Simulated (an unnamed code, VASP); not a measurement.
# One calculation of TaO3, two programs

```xyz
4
Lattice="3.0284 0.0000 0.0000 -1.5142 2.6226 0.0000 0.0000 0.0000 19.2526" Properties=species:S:1:pos:R:3 pbc="T T T"
Ta    0.0000    0.0000    5.1263
O     0.0000    1.7484    6.2526
O     1.5142    0.8742    4.0000
O     2.0189    0.5828    9.3226
```

Alike in both runs: task single point; functional PBE; dispersion D3(BJ); k mesh 9 × 9 × 1; occupations gaussian, width 0.1 eV; collinear spin.

```csv
,VASP,unnamed code
version,VASP 6.6.1,unnamed code
potentials or method,"VASP PAW PBE potentials, release 64 (Ta_pv, O), cutoff 520 eV","scalar-relativistic, plane waves, PAW"
valence electrons in the cell,29,31
```

The unnamed code gave:

```
gap on the k mesh at the Fermi level (eV)                     : none
rms of the force components (eV/Å)                            : 0.149
net moment per atom (μB)                                      : 0.48
size of the moment on the site where the two differ most (μB) : 1.92
```

Problem. Estimate VASP's values.

Solution. gap on the k mesh at the Fermi level (eV): none; rms of the force components (eV/Å): 0.116; net moment per atom (μB): 0.48; size of the moment on the site where the two differ most (μB): 1.57.

Site moments also hang on the region over which each program counts them. Atom by atom the forces differ by 0.048 eV/Å (rms over components). A gap of «none» marks a metal or a gap that the smearing closes. VASP's potentials hold 29 valence electrons a cell and the unnamed code's 31, so a difference there can come from the potentials and not from the codes.

Neither program's run includes spin-orbit coupling.

Time and hardware:

- unnamed code: 38 s of wall time on 1 thread of an Arm Neoverse V1, started by `dft run input.yaml --threads 1 --pin off --max-ram 3072MiB --backend cpu --events-out ev --progress --plain --runs-dir out`.

Each run was timed once on a shared host, so it is rough. A time includes anything else that the run computed. The unnamed code was a development build.
